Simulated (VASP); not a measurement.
NiGe3: single point with PBE

NiGe3:

```
Ni Ge
1.0
     3.13372    0.00826   -0.00006
    -1.55967    2.72337   -0.00006
    -0.00054   -0.00021   15.51230
Ni Ge
2 6
Direct
  0.99793 0.00001 0.99997
  0.00116 0.00052 0.50003
  0.33109 0.66548 0.10503
  0.66728 0.33475 0.60506
  0.33502 0.66613 0.39498
  0.66465 0.33449 0.89493
  0.33478 0.66905 0.74998
  0.66810 0.32955 0.25002
```

- Program: VASP 6.6.1
- Task: single point
- Functional: PBE
- Potentials or basis: VASP PAW PBE potentials, release 64 (Ni, Ge_d)
- Cutoff: 520 eV
- k mesh: 6 × 6 × 2
- Occupations: gaussian, width 0.2 eV
- Spin: no spin polarisation

```yaml
Pressure: 0.0 GPa
Largest_force: 0.009 eV/Å
Band_gap_on_the_k_mesh: zero (bands 52 and 53 overlap by 6.12 eV)
```

Forces in eV/Å, atoms in the order of the input:
```
Ni   0.003  0.000  0.002
Ni   0.000 -0.002 -0.002
Ge   0.009  0.001  0.002
Ge  -0.001  0.001  0.002
Ge  -0.002 -0.002 -0.002
Ge  -0.001  0.000 -0.002
Ge  -0.005  0.000  0.001
Ge  -0.002  0.002 -0.001
```

Stress tensor (GPa, compression positive):
```
 0.01 -0.06  0.02
-0.06 -0.07  0.01
 0.02  0.01  0.15
```

Levels at points of the mesh, in eV from the Fermi level:
| k point | band 48 | band 49 | band 50 | band 51 | band 52 | band 53 | band 54 | band 55 | band 56 | band 57 |
| --- | --- | --- | --- | --- | --- | --- | --- | --- | --- | --- |
| (0.00, 0.00, 0.00) | -1.83 | -0.50 | 2.12 | 4.56 | 5.17 | 5.29 | 5.38 | 5.49 | 5.97 | 6.08 |
| (0.50, 0.00, 0.00) | -1.69 | -1.24 | -1.24 | -1.15 | -0.76 | -0.31 | 1.18 | 1.48 | 1.89 | 2.24 |
| (0.00, 0.50, 0.00) | -1.69 | -1.24 | -1.24 | -1.16 | -0.77 | -0.32 | 1.16 | 1.52 | 1.89 | 2.28 |
| (0.50, 0.50, 0.00) | -1.64 | -1.23 | -1.23 | -1.15 | -0.75 | -0.30 | 1.22 | 1.35 | 1.90 | 2.13 |
| (0.00, 0.00, 0.50) | -1.83 | 0.62 | 0.62 | 5.25 | 5.27 | 5.36 | 5.39 | 6.22 | 6.23 | 6.26 |
| (0.50, 0.00, 0.50) | -1.99 | -1.24 | -1.24 | -0.86 | -0.86 | 0.60 | 0.60 | 1.68 | 1.69 | 1.90 |
| (0.00, 0.50, 0.50) | -2.00 | -1.24 | -1.24 | -0.87 | -0.87 | 0.60 | 0.60 | 1.72 | 1.73 | 1.88 |
| (0.50, 0.50, 0.50) | -1.97 | -1.23 | -1.23 | -0.85 | -0.85 | 0.62 | 0.62 | 1.56 | 1.57 | 1.92 |

Wall time 15 min on 1 thread of Intel Xeon 8259CL (shared host), peak memory 0.36 GiB.

Caveat: the k points lie up to 0.38 Å⁻¹ apart, too coarse for converged energies and pressures of a metal. Spin polarisation is off, so any magnetic state and its effect on volume and gap are missing.
